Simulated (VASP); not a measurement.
# Li2Lu: single point with PBE0

The system is Li2Lu.

```
CELL_PARAMETERS angstrom
0.00000 3.08661 3.08661
3.08661 0.00000 3.08661
3.08661 3.08661 0.00000
ATOMIC_POSITIONS crystal
Li 0.25000 0.25000 0.25000
Li 0.75000 0.75000 0.75000
Lu 0.00000 0.00000 0.00000
```

```
Program             : VASP 6.6.1
Task                : single point
Functional          : PBE0
Potentials or basis : VASP PAW PBE potentials, release 64 (Li_sv, Lu)
Cutoff              : 650 eV
k mesh              : 3 × 3 × 3
Occupations         : gaussian, width 0.0181 eV
Spin                : no spin polarisation
```

```
Pressure               : 13.9 GPa
Band gap on the k mesh : zero (an odd number of electrons rules out a gap without spin polarisation)
```

Levels at points of the mesh, in eV from the Fermi level:
```csv
k point,band 12,band 13,band 14,band 15,band 16,band 17,band 18,band 19
"(0.00, 0.00, 0.00)",-8.89,-8.89,-5.99,-0.10,-0.10,-0.10,3.66,3.66
```

Run time: 6.6 min on 1 thread of Intel(R) Xeon(R) Platinum 8375C CPU @ 2.90GHz (Ice Lake) (shared host), peak memory 0.23 GiB.

Caveat: the k points lie up to 0.59 Å⁻¹ apart, too coarse for converged energies and pressures of a metal; the PAW data sets were made with another functional, which shifts forces and pressure a little; spin-orbit coupling is left out, which moves the levels of the heavy elements.
